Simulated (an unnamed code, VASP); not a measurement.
**One calculation of LiTlS2, two programs**

The input POSCAR:

```
LiTlS2
1.0
    1.9318696575      1.1153654667      6.3609136369
   -1.9318696575      1.1153654667      6.3609136369
    0.0000000000     -2.2307309337      6.3609136368
Li Tl S
1 1 2
Direct
    1.0098971633      0.0098971633      0.0098971633
    0.4888361869      0.4888361869      0.4888361869
    0.3643831883      0.3643831883      0.3643831883
    0.8868834615      0.8868834615      0.8868834615
```

INCAR.step1

```
SYSTEM = LiTlS2
PREC = Accurate ; ENCUT = 520
ISMEAR = 0 ; SIGMA = 0.01
LREAL = .FALSE. ; LASPH = .TRUE.
NELM = 100 ; NBANDS = 22
GGA = PE ; ALGO = Normal
EDIFF = 1E-4 ; LWAVE = .TRUE.
LCHARG = .FALSE.
```

File INCAR.step2:

```
SYSTEM = LiTlS2
PREC = Accurate ; ENCUT = 520
EDIFF = 1E-7 ; ISMEAR = 0
SIGMA = 0.01 ; LREAL = .FALSE.
LASPH = .TRUE. ; NELM = 100
ALGO = Normal ; ISIF = 2
LWAVE = .FALSE. ; LCHARG = .FALSE.
METAGGA = R2SCAN ; LMIXTAU = .TRUE.
NBANDS = 22 ; ISTART = 1
```

KPOINTS

```
Automatic mesh
0
G
  8 8 8
  0 0 0
```

Input for the unnamed code:

```yaml
crystal:
  lattice:
    - [1.9318696575, 1.1153654667, 6.3609136369]
    - [-1.9318696575, 1.1153654667, 6.3609136369]
    - [0.0, -2.2307309337, 6.3609136368]
  atoms:
    - { symbol: Li, position: [1.0098971633, 0.0098971633, 0.0098971633] }
    - { symbol: Tl, position: [0.4888361869, 0.4888361869, 0.4888361869] }
    - { symbol: S, position: [0.3643831883, 0.3643831883, 0.3643831883] }
    - { symbol: S, position: [0.8868834615, 0.8868834615, 0.8868834615] }
kpoints:
  mp_grid: { grid: [8, 8, 8] }
  band_path:
    path:
      - [0.0, 0.0, 0.0]
      - [-0.5, -0.5, -0.5]
      - [-0.5, -0.1871643194, -0.8128356806]
      - [-0.1871643194, 0.1871643194, -0.5]
      - [0.0, 0.0, -0.5]
      - [0.0, 0.3435821597, -0.3435821597]
      - [-0.3435821597, 0.0, -0.6564178403]
      - [-0.5, 0.0, -0.5]
    npoints: 1
hamiltonian:
  xc: r2scan
scf:
  occupations: { method: fixed }
  n_extra_bands: 5
output:
  forces: true
  stress: true
  eigenvalues: true
```

Change from the starting cell: hydrostatic strain -4.9%.

Alike in both runs: task single point; functional r2SCAN; k mesh 8 × 8 × 8; no spin polarisation.

|  | VASP | unnamed code |
| --- | --- | --- |
| version | VASP 6.6.1 | unnamed code |
| potentials or method | VASP PAW PBE potentials, release 64 (Li_sv, Tl_d, S) | plane waves, PAW |
| plane-wave cutoff (eV) | 520 | 500 |
| occupations | gaussian, width 0.01 eV | fixed |
| valence electrons in the cell | 28 | 28 |

|  | VASP | unnamed code | unnamed code less VASP |
| --- | --- | --- | --- |
| gap on the k mesh at the Fermi level (eV) | 0.78 | 0.76 | -0.013 |
| rms of the force components (eV/Å) | 0.013 | 0.002 | -0.0116 |

VASP's potentials were made for PBE, not for r2SCAN. Atom by atom the forces differ by 0.015 eV/Å (rms over components).

Spin-orbit coupling is off throughout. Noted on VASP's run: the cutoff is short for stress, so the pressure is rough.
